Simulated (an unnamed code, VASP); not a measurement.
**One calculation of Zn2C, two programs**

Contents of INCAR:

```
PREC = Accurate ; ENCUT = 600
EDIFF = 1E-6 ; ISMEAR = -1
SIGMA = 0.02 ; LREAL = F
LASPH = T ; NELM = 120
ALGO = Normal ; ISIF = 2
LWAVE = F ; LCHARG = T
GGA = PE ; LELF = T
LVHAR = T ; NBANDS = 21
GGA_COMPAT = F
```

File KPOINTS:

```
Automatic mesh
0
Gamma
  8 8 8
```

File POSCAR:

```
Zn2C
1.0
    0.0000000000      2.6991126314      2.5337605148
    2.6991126314      0.0000000000      2.5337605148
    2.6991126314      2.6991126314      0.0000000000
C Zn
1 2
Direct
    0.0000000000      0.0000000000      0.0000000000
    0.2500000000      0.2500000000      0.2500000000
    0.7500000000      0.7500000000      0.7500000000
```

Input for the unnamed code:

```yaml
crystal:
  lattice:
    - [0.0, 2.6991126314, 2.5337605148]
    - [2.6991126314, 0.0, 2.5337605148]
    - [2.6991126314, 2.6991126314, 0.0]
  atoms:
    - { symbol: C, position: [0.0, 0.0, 0.0] }
    - { symbol: Zn, position: [0.25, 0.25, 0.25] }
    - { symbol: Zn, position: [0.75, 0.75, 0.75] }
kpoints:
  mp_grid: { grid: [8, 8, 8] }
  band_path:
    path:
      - [0.0, 0.0, 0.0]
      - [0.5, 0.0, 0.5]
      - [0.625, 0.25, 0.625]
      - [0.375, 0.375, 0.75]
      - [0.5, 0.5, 0.5]
      - [0.5, 0.25, 0.75]
      - [-0.031087, 0.0, -0.031087]
      - [-0.026042, -0.019857, -0.045898]
    npoints: 1
hamiltonian:
  xc: pbe
scf:
  occupations: { method: fermi_dirac, width: 0.02 }
  n_extra_bands: 4
output:
  forces: true
  stress: true
  eigenvalues: true
```

Change from the starting cell: epitaxial_xy strain +4.7%.

Alike in both runs: task single point; functional PBE; k mesh 8 × 8 × 8; occupations fermi-dirac, width 0.02 eV; no spin polarisation.

|  | VASP | unnamed code |
| --- | --- | --- |
| version | VASP 6.6.1 | unnamed code |
| potentials or method | VASP PAW PBE potentials, release 64 (C, Zn) | plane waves, PAW |
| plane-wave cutoff (eV) | 600 | 420 |
| valence electrons in the cell | 28 | 28 |

VASP gave:

- pressure (GPa): -4.5
- traceless stress, the component that is largest in VASP (GPa): 8.83

Q: What did the unnamed code give for the same quantities?

A: Pressure (GPa): -4.9; traceless stress, the component that is largest in VASP (GPa): 8.78.

With one functional, cell and mesh, what is left measures potentials, basis and numerics.

Cost of the runs:

|  | unnamed code | VASP |
| --- | --- | --- |
| wall time | 1.7 s | not given |
| run on | 4 threads | 1 core |
| processor | Arm Neoverse N1 | Intel Xeon 8259CL |
| launch command | `dft run input.yaml --threads 4 --pin off --max-ram 3686MiB --backend cpu --events-out ev --progress --plain --runs-dir out` | `mpirun -np 1 vasp_std > vasp.out` |

Each time is that of a single run on a shared host, so it is rough. A run may also have computed things that aren't shown. The unnamed code was a development build.
